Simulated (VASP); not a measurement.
LaI2, 3 atoms in the cell. Symmetry: I4/mmm, No. 139, tetragonal system. The conventional cell has a = 3.882 Å, b = 3.882 Å, c = 14.063 Å, α = 90.00°, β = 90.00°, γ = 90.00°. La (site symmetry 4/mmm) has 8 I at 3.32 Å and 4 La at 3.88 Å within 4.4 Å. I (site symmetry 4mm) has 4 La at 3.32 Å and 9 I at 3.73 to 4.30 Å within 4.4 Å. 

```yaml
Program: VASP 6.6.1
Task: single point
Functional: PBEsol
Potentials_or_basis: VASP PAW PBE potentials, release 64 (La, I)
Cutoff: 520 eV
k_mesh: 14 × 14 × 14
Occupations: fermi-dirac, width 0.1 eV
Spin: no spin polarisation
Dipole_correction: no
Further_INCAR_settings: ALGO = Normal; EDIFF = 1e-07; NBANDS = 20
```

Potentials or basis: VASP PAW PBE potentials, release 64 (La, I).

Launch:

```console
$ cat potpaw_PBE.64/La/POTCAR potpaw_PBE.64/I/POTCAR > POTCAR
$ mpirun -np 1 vasp_std > vasp.out
```

Hardware: 1 thread of Intel(R) Xeon(R) 6975P-C (Granite Rapids), on a shared host.

Question: How long does it take, and how much memory?

Answer: Run time: 15 min on 1 thread of Intel(R) Xeon(R) 6975P-C (Granite Rapids), on a shared host, peak memory 0.86 GiB. Counts: scf iterations 16, k points 244.
